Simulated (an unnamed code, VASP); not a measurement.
# CsBr: VASP beside the unnamed code

INCAR

```
PREC = Accurate ; ENCUT = 500
EDIFF = 1E-6 ; ISMEAR = 0
SIGMA = 0.02 ; LREAL = False
LASPH = True ; NELM = 120
ALGO = Normal ; ISIF = 2
LWAVE = False ; LCHARG = False
GGA = PE ; NBANDS = 15
GGA_COMPAT = False
```

KPOINTS

```
regular mesh
0
Gamma
  6 6 6
```

POSCAR

```
CsBr
1.0
    4.4831131400      0.0000000000      0.0000000000
    0.0000000000      4.4831131400      0.0000000000
    0.0000000000      0.0000000000      4.4831131400
Cs Br
1 1
Direct
    0.0000000000      0.0000000000      0.0000000000
    0.5000000000      0.5000000000      0.5000000000
```

Input for the unnamed code:

```yaml
crystal:
  lattice:
    - [4.48311314, 0.0, 0.0]
    - [0.0, 4.48311314, 0.0]
    - [0.0, 0.0, 4.48311314]
  atoms:
    - { symbol: Cs, position: [0.0, 0.0, 0.0] }
    - { symbol: Br, position: [0.5, 0.5, 0.5] }
basis:
  ecutwfc: 420
kpoints:
  mp_grid: { grid: [6, 6, 6] }
hamiltonian:
  xc: pbe
scf:
  occupations: { method: gaussian, width: 0.02 }
output:
  forces: true
  stress: true
  eigenvalues: true
```

Alike in both runs: task single point; functional PBE; k mesh 6 × 6 × 6; occupations gaussian, width 0.02 eV; no spin polarisation.

|  | VASP | unnamed code |
| --- | --- | --- |
| version | VASP 6.6.1 | unnamed code |
| potentials or method | VASP PAW PBE potentials, release 64 (Cs_sv, Br), cutoff 500 eV | scalar-relativistic, plane waves, PAW |
| valence electrons in the cell | 16 | 16 |

```csv
,VASP,unnamed code,unnamed code less VASP
gap on the k mesh at the Fermi level (eV),4.03,4.04,+0.009
least direct gap on the mesh (eV),4.06,4.07,+0.007
pressure (GPa),-0.6,-0.7,-0.02
```

The functional is the same, so the differences come from potentials, cutoffs and numerics.

Spin-orbit coupling is off throughout.

Run times:

- unnamed code: 5.2 s of wall time on 1 thread (processor not recorded), started by `dft run input.yaml --threads 1 --pin off --max-ram 1331MiB --backend cpu --events-out ev --progress --plain --runs-dir out`.

Each time is that of a single run on a host shared with other jobs, which can slow it. A time includes anything else that the run computed. The unnamed code was a development build. These times show the scale of the cost.
